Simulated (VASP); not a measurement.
# AlGaN2 (Pmm2) in VASP: a series of runs

The runs below take AlGaN2 through single point, with LDA.

Program: VASP 6.6.1. These are calculated values, not measurements. Logs are shortened: lines on timing, memory, paths and dates and some standing lists are left out, and cuts for length are marked.

## (1) The cell of the first run

Symmetry: Pmm2, No. 25, orthorhombic system. The conventional cell has a = 3.115 Å, b = 3.115 Å, c = 19.153 Å, α = 90.00°, β = 90.00°, γ = 90.00°. Al (site symmetry mm2) has 4 N at 1.88 Å within 2.5 Å. Al (site symmetry mm2) has 4 N at 1.88 Å within 2.5 Å. Al (site symmetry mm2) has 4 N at 1.88 Å within 2.5 Å. Within 2.6 Å of Ga (site symmetry mm2) lie 4 N at 1.93 Å. Ga (site symmetry mm2) has 4 N at 1.93 Å within 2.6 Å. Within 2.6 Å of Ga (site symmetry mm2) lie 2 N at 1.93 Å. N (site symmetry mm2) has 2 Al at 1.88 Å and 2 Ga at 1.93 Å within 2.5 Å. N (site symmetry mm2) has 2 Al at 1.88 Å and 2 Ga at 1.93 Å within 2.5 Å.

## (2) Single point, LDA (the distance across one plane changed)

INCAR

```
SYSTEM = AlGaN2
ALGO = Normal ; EDIFF = 1E-6
ENCUT = 600 ; GGA_COMPAT = .FALSE.
ISIF = 2 ; ISMEAR = 0
LASPH = .TRUE. ; LCHARG = .FALSE.
LREAL = .FALSE. ; LWAVE = .FALSE.
NBANDS = 51 ; NELM = 120
PREC = Accurate ; SIGMA = 0.05
```

KPOINTS

```
k-points
0
G
  7 7 2
  0 0 0
```

POSCAR

```
AlGaN2
1.0
   -3.1152864692      0.0000000000      0.0000000000
    0.0000000000     -3.1152864692      0.0000000000
    0.0000000000      0.0000000000     19.1529905387
Al Ga N
3 3 6
Direct
    0.5000000000      0.5000000000      0.0847199604
    0.5000000000      0.5000000000      0.3136309584
    0.5000000000      0.5000000000      0.5425419564
    1.0000000000      1.0000000000      0.1991754594
    1.0000000000      1.0000000000      0.4280864574
    1.0000000000      1.0000000000      0.6569974555
    0.5000000000      1.0000000000      0.1396703487
    0.5000000000      1.0000000000      0.3685813467
    0.5000000000      1.0000000000      0.5974923448
    0.0000000000      0.5000000000      0.0297695721
    0.0000000000      0.5000000000      0.2586805701
    0.0000000000      0.5000000000      0.4875915681
```

Potentials or basis: VASP PAW LDA potentials, release 64 (Al, Ga_d, N).

Command:

```
cat potpaw_LDA.64/Al/POTCAR potpaw_LDA.64/Ga_d/POTCAR potpaw_LDA.64/N/POTCAR > POTCAR
mpirun -np 1 vasp_std > vasp.out
```

OUTCAR:

```text
SYSTEM = AlGaN2
   EDIFF = 1E-6
   ENCUT = 600
   ISIF = 2
   ISMEAR = 0
   LASPH = .TRUE.
   LREAL = .FALSE.
   NELM = 120
   PREC = Accurate

 ion  position               nearest neighbor table
   1  0.500  0.500  0.085-   7 1.88  10 1.88   7 1.88  10 1.88   4 3.11   4 3.11   4 3.11   4 3.11

   2  0.500  0.500  0.314-   8 1.88  11 1.88   8 1.88  11 1.88   4 3.11   4 3.11   4 3.11   4 3.11
                             5 3.11   5 3.11   5 3.11   5 3.11
   3  0.500  0.500  0.543-  12 1.88  12 1.88   9 1.88   9 1.88   5 3.11   5 3.11   5 3.11   5 3.11
                             6 3.11   6 3.11   6 3.11   6 3.11
   4  0.000  0.000  0.199-  11 1.93  11 1.93   7 1.93   7 1.93   2 3.11   2 3.11   2 3.11   2 3.11
                             1 3.11   1 3.11   1 3.11   1 3.11
   5  0.000  0.000  0.428-   8 1.93  12 1.93  12 1.93   8 1.93   2 3.11   3 3.11   2 3.11   2 3.11
                             3 3.11   3 3.11   2 3.11   3 3.11
   6  0.000  0.000  0.657-   9 1.93   9 1.93   3 3.11   3 3.11   3 3.11   3 3.11
   7  0.500  0.000  0.140-   1 1.88   1 1.88   4 1.93   4 1.93
   8  0.500  0.000  0.369-   2 1.88   2 1.88   5 1.93   5 1.93
   9  0.500  0.000  0.597-   3 1.88   3 1.88   6 1.93   6 1.93
  10  0.000  0.500  0.030-   1 1.88   1 1.88
  11  0.000  0.500  0.259-   2 1.88   2 1.88   4 1.93   4 1.93
  12  0.000  0.500  0.488-   3 1.88   3 1.88   5 1.93   5 1.93

  LATTYP: Found a simple tetragonal cell.
 ALAT       =     3.1152864692
 C/A-ratio  =     6.1480671932

  Lattice vectors:

 A1 = (  -3.1152864692,   0.0000000000,   0.0000000000)
 A2 = (   0.0000000000,  -3.1152864692,   0.0000000000)
 A3 = (   0.0000000000,   0.0000000000,  19.1529905387)

Analysis of symmetry for initial positions (statically):
=====================================================================
 Subroutine PRICEL returns:
 Original cell was already a primitive cell.

 Routine SETGRP: Setting up the symmetry group for a
 simple tetragonal supercell.

 Subroutine GETGRP returns: Found  4 space group operations
 (whereof  4 operations were pure point group operations)
 out of a pool of 16 trial point group operations.

The static configuration has the point symmetry C_2v.

Analysis of symmetry for dynamics (positions and initial velocities):
=====================================================================
 Subroutine PRICEL returns:
 Original cell was already a primitive cell.

 Routine SETGRP: Setting up the symmetry group for a
 simple tetragonal supercell.

 Subroutine GETGRP returns: Found  4 space group operations
[... 136 lines left out ...]
   EMIN   =  10.00;   EMAX   =-10.00  energy-range for DOS
   EFERMI =   0.00;   METHOD = LEGACY
   ISMEAR =     0;   SIGMA  =   0.05  broadening in eV -4-tet -1-fermi 0-gaus
   EFERMI_NEDOS =   21; number of points for ismear=-14 and -15
   IALGO  =     38    algorithm
   IMIX   =      4    mixing-type and parameters
     AMIX     =   0.40;   BMIX     =  1.00
     AMIX_MAG =   1.60;   BMIX_MAG =  1.00
  volume/ion in A,a.u.               =      15.49       104.53
  Fermi-wavevector in a.u.,A,eV,Ry     =   1.225638  2.316120 20.438511  1.502188
  Thomas-Fermi vector in A             =   2.360668
   LORBIT       =      0    0 simple, 1 ext, 2 COOP (PROOUT), +10 PAW based schemes
   GGA     = CA    functional components
   LHFCALC =     F    Hartree Fock is set to
   AEXX    =    0.0000 exact exchange contribution
   IVDW    =     0    specifies the selected vdW correction
   LEPSILON=     F    determine dielectric tensor
   LRPA    =     F    only Hartree local field effects (RPA)
 non-spin polarized calculation
 Gauss-broadening in eV      SIGMA  =   0.05
  energy-cutoff  :      600.00
  volume of cell :      185.88
 maximum number of plane-waves:      6248
 NGX is ok and might be reduce to    28
   NGX = 13   NGY = 13   NGZ = 77

 number of electron      78.0000006 magnetization

 Free energy of the ion-electron system (eV)
  ---------------------------------------------------
  ext. energy  EPLUGINS =         0.00000000
  ---------------------------------------------------
  free energy    TOTEN  =       -84.74296228 eV

  energy without entropy =      -84.73512895  energy(sigma->0) =      -84.73904562

 E-fermi :   2.3260     XC(G=0):  -9.1298

 val. band max:        2.3246966065   @ k =   0.0000   0.2857   0.0000
 cond. band min:       2.3528948182   @ k =   0.4286   0.2857   0.0000
 fundamental gap:      0.0281982118
 Fermi energy:         2.3259887861

 k-point     1 :       0.0000    0.0000    0.0000
  band No.  band energies     occupation
      1     -14.2859      2.00000
      2     -13.8043      2.00000
      3     -13.2350      2.00000
      4     -13.0388      2.00000
      5     -12.6658      2.00000
      6     -12.1385      2.00000
[... 1285 lines left out ...]
     50      10.1947      0.00000
     51      10.4554      0.00000

 [... further k-points ...]

------------------------ aborting loop because EDIFF is reached ----------------------------------------

  FORCE on cell =-STRESS in cart. coord.  units (eV):
  Direction    XX          YY          ZZ          XY          YZ          ZX
  --------------------------------------------------------------------------------------
  -------------------------------------------------------------------------------------
  Total        1.6802844     -3.0633766     -0.0633285      0.0000000      0.0000000      0.0000000
  in kB       14.4830759    -26.4045274     -0.5458548      0.0000000      0.0000000      0.0000000
  external PRESSURE =      -4.1557688 kB  Pullay stress =       0.0000000 kB

 VOLUME and BASIS-vectors are now :
 -----------------------------------------------------------------------------
  energy-cutoff  :      600.00
  volume of cell :      185.88
      direct lattice vectors                 reciprocal lattice vectors
    -3.115286469  0.000000000  0.000000000    -0.320997767  0.000000000  0.000000000
     0.000000000 -3.115286469  0.000000000     0.000000000 -0.320997767  0.000000000
     0.000000000  0.000000000 19.152990539     0.000000000  0.000000000  0.052211168

 POSITION                                       TOTAL-FORCE (eV/Angst)
 -----------------------------------------------------------------------------------
     -1.55764     -1.55764      1.62264         0.000000      0.000000     -1.924782
     -1.55764     -1.55764      6.00697         0.000000      0.000000     -0.282048
     -1.55764     -1.55764     10.39130         0.000000      0.000000     -0.423644
      0.00000      0.00000      3.81481         0.000000      0.000000     -0.382740
      0.00000      0.00000      8.19914         0.000000      0.000000     -0.223936
      0.00000      0.00000     12.58347         0.000000      0.000000      0.812150
     -1.55764      0.00000      2.67510         0.000000      0.000000      0.510272
     -1.55764      0.00000      7.05944         0.000000      0.000000      0.236840
     -1.55764      0.00000     11.44377         0.000000      0.000000     -0.512085
      0.00000     -1.55764      0.57018         0.000000      0.000000      1.549270
      0.00000     -1.55764      4.95451         0.000000      0.000000      0.335924
      0.00000     -1.55764      9.33884         0.000000      0.000000      0.304777
 -----------------------------------------------------------------------------------
    total drift:                               -0.000000      0.000000      0.000307

  FREE ENERGIE OF THE ION-ELECTRON SYSTEM (eV)
  ---------------------------------------------------
  free  energy   TOTEN  =       -84.7429622847 eV

  energy  without entropy=      -84.7351289506  energy(sigma->0) =      -84.73904562
```

OSZICAR:

```text
N       E                     dE             d eps       ncg     rms          rms(c)
DAV:   1     0.904051673841E+03    0.90405E+03   -0.37717E+04  3751   0.225E+03
DAV:   2     0.920567583877E+02   -0.81199E+03   -0.75829E+03  3608   0.655E+02
DAV:   3    -0.849025976512E+02   -0.17696E+03   -0.16949E+03  3990   0.211E+02
[... 15 lines left out ...]
DAV:  19    -0.847429283864E+02   -0.35699E-04   -0.18229E-05  3937   0.237E-02    0.155E-02
DAV:  20    -0.847429556167E+02   -0.27230E-04   -0.17324E-05  3697   0.257E-02    0.702E-03
DAV:  21    -0.847429581383E+02   -0.25216E-05   -0.26161E-06  3475   0.123E-02    0.461E-03
DAV:  22    -0.847429618546E+02   -0.37163E-05   -0.16671E-06  2632   0.569E-03    0.246E-03
DAV:  23    -0.847429622847E+02   -0.43012E-06   -0.66217E-07  2758   0.467E-03
   1 F= -.84742962E+02 E0= -.84739046E+02  d E =-.783333E-02
```

stdout:

```text
POSCAR found type information on POSCAR AlGaN
 POSCAR found :  3 types and      12 ions
 scaLAPACK will be used
 LDA part: xc-table for (Slater(with rela. corr.)+CA(PZ))
 , standard interpolation
 POSCAR, INCAR and KPOINTS ok, starting setup
 FFT: planning ... GRIDC
 FFT: planning ... GRID_SOFT
 FFT: planning ... GRID
 WAVECAR not read
 entering main loop
```

Wall time 9.6 min (1 thread of Oxide Virtual Turin-like, shared host); peak memory 0.43 GiB.

What came out:

```
Free energy            : -84.7430 eV
Pressure               : -0.4 GPa
Largest force          : 1.925 eV/Å
Band gap on the k mesh : zero (filled and empty bands touch)
```

Forces in eV/Å, atoms in the order of the input:
```
Al   0.000  0.000 -1.925
Al   0.000  0.000 -0.282
Al   0.000  0.000 -0.424
Ga   0.000  0.000 -0.383
Ga   0.000  0.000 -0.224
Ga   0.000  0.000  0.812
N    0.000  0.000  0.510
N    0.000  0.000  0.237
N    0.000  0.000 -0.512
N    0.000  0.000  1.549
N    0.000  0.000  0.336
N    0.000  0.000  0.305
```

Levels at points of the mesh, in eV from the Fermi level:
```
           k point  band 35  band 36  band 37  band 38  band 39  band 40  band 41  band 42  band 43  band 44
(0.00, 0.00, 0.00)    -1.16    -1.07    -0.91    -0.54    -0.15     0.89     2.33     2.78     3.25     3.80
(0.00, 0.00, 0.50)    -1.16    -1.07    -0.91    -0.53    -0.15     0.89     2.32     2.78     3.26     3.80
```

Caveat: the cell differs from its parent crystal (the distance across one plane changed); semilocal functionals underestimate gaps, and a narrow one can read as zero; forces of over 1 eV/Å act on the atoms, so gaps and moduli don't describe the material at rest.

## (3) Single point, LDA (the distance across one plane changed)

INCAR

```
PREC = Accurate
ENCUT = 600
EDIFF = 1E-6
ISMEAR = 0
SIGMA = 0.05
LREAL = False
LASPH = True
NELM = 120
ALGO = Normal
ISIF = 2
LWAVE = False
LCHARG = False
GGA = CA
NBANDS = 51
GGA_COMPAT = False
```

KPOINTS

```
Automatic mesh
0
Gamma
  7 7 2
```

POSCAR

```
AlGaN2
1.0
   -3.1152864692      0.0000000000      0.0000000000
    0.0000000000     -3.1152864692      0.0000000000
    0.0000000000      0.0000000000     12.8529905387
Al Ga N
3 3 6
Direct
    0.5000000000      0.5000000000      0.1262461522
    0.5000000000      0.5000000000      0.4673597760
    0.5000000000      0.5000000000      0.8084733998
    1.0000000000      1.0000000000      0.2968029641
    1.0000000000      1.0000000000      0.6379165879
    1.0000000000      1.0000000000      0.9790302117
    0.5000000000      1.0000000000      0.2081309294
    0.5000000000      1.0000000000      0.5492445533
    0.5000000000      1.0000000000      0.8903581771
    0.0000000000      0.5000000000      0.0443613749
    0.0000000000      0.5000000000      0.3854749987
    0.0000000000      0.5000000000      0.7265886225
```

Potentials or basis: VASP PAW LDA potentials, release 64 (Al, Ga_d, N).

Command:

```
cat potpaw_LDA.64/Al/POTCAR potpaw_LDA.64/Ga_d/POTCAR potpaw_LDA.64/N/POTCAR > POTCAR
mpirun -np 1 vasp_std > vasp.out
```

Wall time 5.3 min (1 thread of Oxide Virtual Turin-like, shared host); peak memory 0.31 GiB.

The run converged. Its results:

```
Free energy            : -90.2355 eV
Pressure               : 7.1 GPa
Largest force          : 4.318 eV/Å
Band gap on the k mesh : 2.82 eV
```

Forces on the atoms (eV/Å):
```
Al   0.000  0.000  0.769
Al   0.000  0.000  0.277
Al   0.000  0.000  0.226
Ga   0.000  0.000  0.231
Ga   0.000  0.000  0.253
Ga   0.000  0.000 -4.318
N    0.000  0.000 -0.313
N    0.000  0.000 -0.297
N    0.000  0.000 -0.505
N    0.000  0.000  4.151
N    0.000  0.000 -0.234
N    0.000  0.000 -0.239
```

Stress tensor (GPa, compression positive):
```
 3.42  0.00  0.00
 0.00 10.69  0.00
 0.00  0.00  7.06
```

Levels at points of the mesh, in eV from the valence-band top:
```csv
k point,band 37,band 38,band 39,band 40,band 41,band 42
"(0.00, 0.00, 0.00)",-0.25,-0.12,0.00,2.82,3.08,4.25
"(0.00, 0.00, 0.50)",-0.51,-0.17,-0.05,3.06,3.33,3.66
```

Caveat: the cell differs from its parent crystal (the distance across one plane changed); the stress differs along the axes, from 3 to 11 GPa; forces of over 1 eV/Å act on the atoms, so gaps and moduli don't describe the material at rest.

The gap in the log of VASP goes by the Fermi energy; the results here count the filled bands.